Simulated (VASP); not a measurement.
A run of VASP 6.6.1 is set up as follows.

Contents of INCAR:

```
SYSTEM = HfGe
ALGO     = Normal         ! electronic algorithm
EDIFF    = 1E-6           ! SCF threshold, eV
ENCUT    = 500            ! plane-wave cutoff, eV
GGA      = PS             ! functional
GGA_COMPAT= .False.      
ISIF     = 2              ! what is computed and relaxed
ISMEAR   = -1             ! smearing method
LASPH    = .True.         ! aspherical terms in the spheres
LCHARG   = .False.        ! write CHGCAR
LREAL    = .False.        ! projectors in reciprocal space
LWAVE    = .False.        ! write WAVECAR
NBANDS   = 19             ! bands
NELM     = 120            ! most SCF steps
PREC     = Accurate       ! precision mode
SIGMA    = 0.05           ! smearing width, eV
```

KPOINTS

```
k-points
0
Gamma
  13 13 13
  0 0 0
```

Contents of POSCAR:

```
HfGe
1.0
    2.8653107692      0.0000000000      0.0000000000
    0.0000000000      2.8653107692      0.0000000000
    0.0000000000      0.0000000000      2.8653107692
Hf Ge
1 1
Direct
    0.0000000000      0.0000000000      0.0000000000
    0.5000000000      0.5000000000      0.5000000000
```

Potentials or basis: VASP PAW PBE potentials, release 64 (Hf_pv, Ge_d).

Launch:

```sh
$ cat potpaw_PBE.64/Hf_pv/POTCAR potpaw_PBE.64/Ge_d/POTCAR > POTCAR
$ mpirun -np 1 vasp_std > vasp.out
```

(1) Predict the pressure.

(2) What does it give for the band gap on the k mesh?

Answers

(1) 130.8 GPa.

(2) zero (bands 12 and 13 overlap by 4.70 eV).

Caveat: the cell stands under pressure; the PAW data sets were made with another functional, which shifts forces and pressure a little; spin-orbit coupling is left out, which moves the levels of the heavy elements.

The PBEsol single point behind this (2 atoms in its input) needed 16 s of wall time on one MPI rank of Intel Xeon 8259CL. The host was shared with other jobs.
